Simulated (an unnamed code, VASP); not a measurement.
**Te3Pt2Se in VASP and in the unnamed code**

```
Te Pt Se
1.0
     3.47224    0.00000    0.00000
     0.00000    3.47224    0.00000
     0.00000    0.00000   10.89200
Te Pt Se
3 2 1
Direct
  0.50000 0.50000 0.19493
  0.50000 0.50000 0.50000
  0.50000 0.50000 0.80507
  0.00000 0.00000 0.34370
  0.00000 0.00000 0.65630
  0.00000 0.00000 0.00000
```

Change from the starting cell: species swapped into the Al3Ni2Pt type (P4/mmm, No. 123).

Alike in both runs: task relaxation of cell and atoms; functional PBE; k mesh 12 × 12 × 4; occupations gaussian, width 0.1 eV; no spin polarisation.

|  | VASP | unnamed code |
| --- | --- | --- |
| version | VASP 6.6.1 | unnamed code |
| potentials or method | VASP PAW PBE potentials, release 64 (Te, Pt, Se) | scalar-relativistic, plane waves, PAW |
| plane-wave cutoff (eV) | 600 | 420 |
| valence electrons in the cell | 44 | 100 |

```csv
,VASP,unnamed code,unnamed code less VASP
"gap on the k mesh at the Fermi level, each at its own relaxed structure (eV)",none,none,-
relaxed volume (Å³/atom),21.68,21.72,+0.041
relaxed length of the cell vector where the two differ most in proportion (Å),10.838,10.847,+0.0092
```

A gap of «none» marks a metal or a gap that the smearing closes. VASP's potentials hold 44 valence electrons a cell and the unnamed code's 100, so a difference there can come from the potentials and not from the codes.

Neither program's run includes spin-orbit coupling.

Time and hardware:

- unnamed code: 7.3 min of wall time on 1 thread of an AMD EPYC (Zen 3), started by `dft run input.yaml --threads 1 --pin off --max-ram 2560MiB --backend cpu --events-out ev --progress --plain --runs-dir out`.

Each time is that of a single run on a host shared with other jobs, which can slow it. The unnamed code's time covers its whole relaxation, of 6 steps. The unnamed code was a development build. These times show the scale of the cost.
